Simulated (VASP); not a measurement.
A run of VASP 6.6.1 is set up as follows.

The input INCAR:

```
  ALGO = Normal
  EDIFF = 1E-7
  ENCUT = 520
  GGA = PE
  ISIF = 2
  ISMEAR = 0
  LASPH = T
  LCHARG = F
  LREAL = F
  LWAVE = F
  NBANDS = 38
  NELM = 80
  PREC = Accurate
  SIGMA = 0.1
```

Contents of KPOINTS:

```
k-points
0
Gamma
  8 8 10
```

Contents of POSCAR:

```
Ta2F
1.0
    5.0999955699      0.0000000000      0.0000000000
    0.0000000000      5.0999955699      0.0000000000
    0.0000000000      0.0000000000      3.5895012031
Ta F
4 2
Direct
    0.2955186007      0.2955186007      0.0000000000
    0.2044813993      0.7955186007      0.5000000000
    0.7044813993      0.7044813993      0.0000000000
    0.7955186007      0.2044813993      0.5000000000
    0.0000000000      0.0000000000      0.0000000000
    0.5000000000      0.5000000000      0.5000000000
```

Potentials or basis: VASP PAW PBE potentials, release 64 (Ta_pv, F).

Command:

```console
$ cat potpaw_PBE.64/Ta_pv/POTCAR potpaw_PBE.64/F/POTCAR > POTCAR
$ mpirun -np 1 vasp_std > vasp.out
```

What does it give for the largest force?

0.018 eV/Å.

What does it give for the pressure?

0.1 GPa.

Predict the band gap on the k mesh.

zero (bands 29 and 30 overlap by 1.44 eV).

Forces on the atoms (eV/Å):
```
Ta   0.013  0.013  0.000
Ta  -0.013  0.013  0.000
Ta  -0.013 -0.013  0.000
Ta   0.013 -0.013  0.000
F    0.000  0.000  0.000
F    0.000  0.000  0.000
```

Caveat: spin-orbit coupling is left out, which moves the levels of the heavy elements.

The PBE single point behind this (6 atoms in its input) took 4.9 min (wall time) on one MPI rank of Intel Xeon Platinum 8259CL (Skylake/Cascade Lake). The host was shared with other jobs, which can slow a run.
